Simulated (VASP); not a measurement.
# LaS in VASP: single point with LDA

Aim: the single point of LaS with LDA.

Program: VASP 6.6.1. These are calculated values, not measurements. Logs are shortened: lines on timing, memory, paths and dates and some standing lists are left out, and cuts for length are marked.

## 1. The cell of the first run

The cell holds a slab with vacuum, 2 atoms: a = 6.020 Å, b = 4.185 Å, c = 17.626 Å, α = 90.00°, β = 90.00°, γ = 91.75°.

## 2. Single point, LDA

File POSCAR:

```
LaS
1.0
   -6.0202580000      0.0000000000      0.0000000000
    0.1278090000      4.1827740000      0.0000000000
    0.0000000000      0.0000000000    -17.6255390100
S La
1 1
Direct
    0.3086930000      0.7519780000      0.5177452400
    0.7898200000      0.7719180000      0.4822547500
```

File INCAR.step1:

```
ALGO     = Normal         # electronic algorithm
DIPOL    = 0.5 0.5 0.500
EDIFF    = 1E-6           # SCF threshold, eV
EFIELD   = 0.274        
ENCUT    = 400            # plane-wave cutoff, eV
GGA      = CA             # functional
GGA_COMPAT= False        
IDIPOL   = 3            
ISIF     = 2              # what is computed and relaxed
ISMEAR   = -1             # smearing method
LASPH    = True           # aspherical terms in the spheres
LCHARG   = True           # write CHGCAR
LDIPOL   = True         
LMAXMIX  = 6              # l up to which the mixer works
LORBIT   = 11             # projections on sites
LREAL    = False          # projectors in reciprocal space
LWAVE    = False          # write WAVECAR
NBANDS   = 16             # bands
NEDOS    = 2001           # points of the DOS
NELM     = 200            # most SCF steps
NELMDL   = -8           
PREC     = Accurate       # precision mode
SIGMA    = 0.0311         # smearing width, eV
```

File KPOINTS.step1:

```
Automatic mesh
0
Gamma
  3 4 1
  0.5 0 0
```

File INCAR.step2:

```
ALGO     = Normal         # electronic algorithm
DIPOL    = 0.5 0.5 0.500
EDIFF    = 1E-6           # SCF threshold, eV
EFIELD   = 0.274        
ENCUT    = 400            # plane-wave cutoff, eV
GGA      = CA             # functional
GGA_COMPAT= False        
ICHARG   = 11             # starting density
IDIPOL   = 3            
ISIF     = 2              # what is computed and relaxed
ISMEAR   = 0              # smearing method
LASPH    = True           # aspherical terms in the spheres
LCHARG   = False          # write CHGCAR
LDIPOL   = True         
LMAXMIX  = 6              # l up to which the mixer works
LORBIT   = 11             # projections on sites
LREAL    = False          # projectors in reciprocal space
LWAVE    = False          # write WAVECAR
NEDOS    = 2001           # points of the DOS
NELM     = 200            # most SCF steps
NELMDL   = -8           
PREC     = Accurate       # precision mode
SIGMA    = 0.0311         # smearing width, eV
```

File KPOINTS.step2:

```
k-points
0
Gamma
  5 6 1
```

Potentials or basis: VASP PAW LDA potentials, release 64 (S, La).

Run with:

```sh
$ cat potpaw_LDA.64/S/POTCAR potpaw_LDA.64/La/POTCAR > POTCAR
$ cp INCAR.step1 INCAR
$ cp KPOINTS.step1 KPOINTS
$ mpirun -np 1 vasp_std > vasp.out
$ cp INCAR.step2 INCAR
$ cp KPOINTS.step2 KPOINTS
$ mpirun -np 1 vasp_std > vasp.out
```

OUTCAR:

```text
EDIFF = 1E-6
   ENCUT = 400
   GGA = CA
   ICHARG = 11
   ISIF = 2
   ISMEAR = 0
   LASPH = True
   LORBIT = 11
   LREAL = False
   NELM = 200
   NELMDL = -8
   PREC = Accurate

 ion  position               nearest neighbor table
   1  0.309  0.752  0.518-   2 2.96   2 3.19
   2  0.790  0.772  0.482-   1 2.96   1 3.19

  Warning from LATTYP: Monoclinic adjustment (A1->A3, A2->A1, A3->A2)!
  LATTYP: Found a simple monoclinic cell.
 ALAT       =     4.1847262127
 B/A-ratio  =     4.2118738751
 C/A-ratio  =     1.4386264941
 COS(beta)  =    -0.0305417830

  Lattice vectors:

 A1 = (   0.1278090000,   4.1827740000,   0.0000000000)
 A2 = (   0.0000000000,   0.0000000000, -17.6255390100)
 A3 = (  -6.0202580000,   0.0000000000,   0.0000000000)

Analysis of symmetry for initial positions (statically):
=====================================================================
 Subroutine PRICEL returns:
 Original cell was already a primitive cell.

 Routine SETGRP: Setting up the symmetry group for a
 simple monoclinic supercell.

 Subroutine GETGRP returns: Found  1 space group operations
 (whereof  1 operations were pure point group operations)
 out of a pool of  4 trial point group operations.

The static configuration has the point symmetry C_1 .

Analysis of symmetry for dynamics (positions and initial velocities):
=====================================================================
 An external electric field (EFIELD) may reduce the allowed symmetry operations
 Subroutine PRICEL returns:
 Original cell was already a primitive cell.

 Routine SETGRP: Setting up the symmetry group for a
 simple monoclinic supercell.

 Subroutine GETGRP returns: Found  1 space group operations
 (whereof  1 operations were pure point group operations)
 out of a pool of  4 trial point group operations.

The dynamic configuration has the point symmetry C_1 .

 Subroutine INISYM returns: Found  1 space group operations
 (whereof  1 operations are pure point group operations),
 and found     1 'primitive' translations

----------------------------------------------------------------------------------------

                                     Primitive cell

  volume of cell :     443.8354

  direct lattice vectors                    reciprocal lattice vectors
    -6.020258000  0.000000000  0.000000000    -0.166105838  0.005075536  0.000000000
     0.127809000  4.182774000  0.000000000     0.000000000  0.239075790  0.000000000
     0.000000000  0.000000000-17.625539010     0.000000000  0.000000000 -0.056735854

  length of vectors
     6.020258000  4.184726213 17.625539010     0.166183364  0.239075790  0.056735854

  position of ions in fractional coordinates (direct lattice)
     0.308693000  0.751978000  0.517745240
     0.789820000  0.771918000  0.482254750

  ion indices of the primitive-cell ions
   primitive index   ion index
                 1           1
                 2           2

----------------------------------------------------------------------------------------

 KPOINTS: k-points

Automatic generation of k-mesh.
 Grid dimensions read from file:
 generate k-points for:    5    6    1

 Generating k-lattice:

  Cartesian coordinates                     Fractional coordinates (reciprocal lattice)
    -0.033221168  0.001015107  0.000000000     0.200000000 -0.000000000  0.000000000
     0.000000000  0.039845965  0.000000000     0.000000000  0.166666667  0.000000000
     0.000000000  0.000000000 -0.056735854     0.000000000  0.000000000  1.000000000

  Length of vectors
     0.033236673  0.039845965  0.056735854

  Shift w.r.t. Gamma in fractional coordinates (k-lattice)
     0.000000000  0.000000000  0.000000000

 Subroutine IBZKPT returns following result:
 ===========================================

 Found     16 irreducible k-points:

 Following reciprocal coordinates:
            Coordinates               Weight
  0.000000  0.000000  0.000000      1.000000
  0.200000 -0.000000  0.000000      2.000000
  0.400000  0.000000  0.000000      2.000000
  0.000000  0.166667  0.000000      2.000000
  0.200000  0.166667  0.000000      2.000000
  0.400000  0.166667  0.000000      2.000000
[... 8 lines left out ...]
  0.200000  0.500000  0.000000      2.000000
  0.400000  0.500000  0.000000      2.000000
   k-points           NKPTS =     16   k-points in BZ     NKDIM =     16   number of bands    NBANDS=     12
   number of dos      NEDOS =   2001   number of ions     NIONS =      2
   total plane-waves  NPLWV = 134400
   dimension x,y,z NGX =    40 NGY =   28 NGZ =  120
   dimension x,y,z NGXF=    80 NGYF=   56 NGZF=  240
   ions per type =               1   1
   NGX,Y,Z   is equivalent  to a cutoff of  11.05, 11.12, 11.32 a.u.
   NGXF,Y,Z  is equivalent  to a cutoff of  22.09, 22.25, 22.64 a.u.
 SYSTEM =  unknown system
   PREC   = accura    normal or accurate (medium, high low for compatibility)
   ISTART =      0    job   : 0-new  1-cont  2-samecut
   ICHARG =     11    charge: 1-file 2-atom 10-const
   ISPIN  =      1    spin polarized calculation?
   LNONCOLLINEAR =      F non collinear calculations
   LSORBIT =      F    spin-orbit coupling
   LASPH  =      T    aspherical Exc in radial PAW
   ENCUT  =  400.0 eV  29.40 Ry    5.42 a.u.   9.82  6.82 28.74*2*pi/ulx,y,z
   NELM   =    200;   NELMIN=  2; NELMDL= -8     # of ELM steps
   EDIFF  = 0.1E-05   stopping-criterion for ELM
   LREAL  =      F    real-space projection
[... 7 lines left out ...]
   TEBEG  =    0.0;   TEEND  =   0.0 temperature during run
   PSTRESS=    0.0 pullay stress
   NELECT =      17.0000    total number of electrons
   NUPDOWN=      -1.0000    fix difference up-down
   EMIN   =  10.00;   EMAX   =-10.00  energy-range for DOS
   EFERMI =   0.00;   METHOD = LEGACY
   ISMEAR =     0;   SIGMA  =   0.03  broadening in eV -4-tet -1-fermi 0-gaus
   EFERMI_NEDOS =   21; number of points for ismear=-14 and -15
   IALGO  =     38    algorithm
   IMIX   =      4    mixing-type and parameters
     AMIX     =   0.40;   BMIX     =  1.00
     AMIX_MAG =   1.60;   BMIX_MAG =  1.00
  volume/ion in A,a.u.               =     221.92      1497.57
  Fermi-wavevector in a.u.,A,eV,Ry     =   0.551845  1.042836  4.143423  0.304533
  Thomas-Fermi vector in A             =   1.584027
   LORBIT       =     11    0 simple, 1 ext, 2 COOP (PROOUT), +10 PAW based schemes
   GGA     = CA    functional components
   LHFCALC =     F    Hartree Fock is set to
   AEXX    =    0.0000 exact exchange contribution
   IVDW    =     0    specifies the selected vdW correction
   LEPSILON=     F    determine dielectric tensor
   LRPA    =     F    only Hartree local field effects (RPA)
 non-spin polarized calculation
 Gauss-broadening in eV      SIGMA  =   0.03
  energy-cutoff  :      400.00
  volume of cell :      443.84
 maximum number of plane-waves:      8090

 number of electron      16.9999998 magnetization

 dipolmoment           0.000000      0.000000     -0.360607 electrons x Angstroem

 Free energy of the ion-electron system (eV)
  ---------------------------------------------------
  ext. energy  EPLUGINS =         0.00000000
  ---------------------------------------------------
  free energy    TOTEN  =        -9.59067658 eV

  energy without entropy =       -9.59067658  energy(sigma->0) =       -9.59067658

 E-fermi :  -2.3855     XC(G=0):  -2.2962

 val. band max:       -2.5339145269   @ k =   0.0000   0.1667   0.0000
 cond. band min:      -2.1163723034   @ k =   0.2000   0.5000   0.0000
 fundamental gap:      0.4175422235
 Fermi energy:        -2.3855171083

 k-point     1 :       0.0000    0.0000    0.0000
  band No.  band energies     occupation
      1     -36.2479      2.00000
      2     -20.1678      2.00000
      3     -19.7512      2.00000
      4     -19.7119      2.00000
      5     -13.1360      2.00000
      6      -3.9768      2.00000
      7      -3.6774      2.00000
      8      -3.2307      2.00000
      9      -2.6006      2.00000
     10      -1.8214      0.00000
     11      -1.7020      0.00000
     12      -1.6800      0.00000

 k-point     2 :       0.2000   -0.0000    0.0000
  band No.  band energies     occupation
      1     -36.2478      2.00000
      2     -20.1674      2.00000
      3     -19.7516      2.00000
      4     -19.7242      2.00000
      5     -13.0624      2.00000
      6      -4.4217      2.00000
      7      -3.5776      2.00000
      8      -3.1780      2.00000
      9      -2.6579      2.00000
     10      -1.8203      0.00000
     11      -1.6999      0.00000
     12      -1.6682      0.00000

 k-point     3 :       0.4000    0.0000    0.0000
  band No.  band energies     occupation
      1     -36.2477      2.00000
      2     -20.1665      2.00000
      3     -19.7551      2.00000
      4     -19.7411      2.00000
      5     -12.9391      2.00000
      6      -4.8868      2.00000
      7      -3.6732      2.00000
      8      -3.1201      2.00000
      9      -2.7455      2.00000
     10      -1.8253      0.00000
     11      -1.6955      0.00000
     12      -1.6804      0.00000
[... 166 lines left out ...]
 k-point    15 :       0.2000    0.5000    0.0000
  band No.  band energies     occupation
      1     -36.2321      2.00000
      2     -20.1426      2.00000
      3     -20.0020      2.00000
      4     -19.7004      2.00000
      5     -12.9451      2.00000
      6      -4.2007      2.00000
      7      -3.9437      2.00000
      8      -3.3138      2.00000
      9      -2.1164      0.00000
     10      -1.8065      0.00000
     11      -1.6961      0.00000
     12      -1.6345      0.00000

 k-point    16 :       0.4000    0.5000    0.0000
  band No.  band energies     occupation
      1     -36.2320      2.00000
      2     -20.1418      2.00000
      3     -20.0017      2.00000
      4     -19.7201      2.00000
      5     -12.8262      2.00000
      6      -4.6437      2.00000
      7      -4.1143      2.00000
      8      -3.3951      2.00000
      9      -2.0969      0.00000
     10      -1.8075      0.00000
     11      -1.6973      0.00000
     12      -1.6394      0.00000

------------------------ aborting loop because EDIFF is reached ----------------------------------------

 vacuum level on the upper side and lower side of the slab       (xc-potential included)        -1.117         1.018

  FORCE on cell =-STRESS in cart. coord.  units (eV):
  Direction    XX          YY          ZZ          XY          YZ          ZX
  --------------------------------------------------------------------------------------
  -------------------------------------------------------------------------------------
  Total      -15.1536029     -2.7365331     -1.0098816      0.1458451     -0.0493015      0.3017524
  in kB      -54.7021724     -9.8784630     -3.6455171      0.5264783     -0.1779710      1.0892798
  external PRESSURE =     -22.7420508 kB  Pullay stress =       0.0000000 kB

 VOLUME and BASIS-vectors are now :
 -----------------------------------------------------------------------------
  energy-cutoff  :      400.00
  volume of cell :      443.84
      direct lattice vectors                 reciprocal lattice vectors
    -6.020258000  0.000000000  0.000000000    -0.166105838  0.005075536  0.000000000
     0.127809000  4.182774000  0.000000000     0.000000000  0.239075790  0.000000000
     0.000000000  0.000000000-17.625539010     0.000000000  0.000000000 -0.056735854

 POSITION                                       TOTAL-FORCE (eV/Angst)
 -----------------------------------------------------------------------------------
     -1.76230      3.14535     -9.12554        -0.446998      0.073141      0.853702
     -4.65626      3.22876     -8.50000         0.446998     -0.073141     -0.853702
 -----------------------------------------------------------------------------------
    total drift:                                0.001329     -0.001616     -0.029901

  FREE ENERGIE OF THE ION-ELECTRON SYSTEM (eV)
  ---------------------------------------------------
  free  energy   TOTEN  =        -9.5906765750 eV

  energy  without entropy=       -9.5906765750  energy(sigma->0) =       -9.59067658

 vacuum level on the upper side and lower side of the slab         0.257         2.305

 total charge

# of ion       s       p       d       f       tot
--------------------------------------------------
    1        1.340   2.283   0.000   0.000   3.623
    2        2.047   5.601   0.511   0.164   8.324
--------------------------------------------------
tot          3.387   7.885   0.511   0.164  11.947
```

Wall time 1.8 min (1 thread of AMD EPYC 7R13 (Zen 3), shared host); peak memory 0.26 GiB.

What came out:

| Item | Value |
| --- | --- |
| Valence electrons inside the program's atomic spheres | S 3.62; La 8.32 |

Caveat: the k points lie up to 0.38 Å⁻¹ apart; spin-orbit coupling is left out, which moves the levels of the heavy elements; an odd number of electrons without spin polarisation forces a metal; a magnetic or distorted state may lie lower.
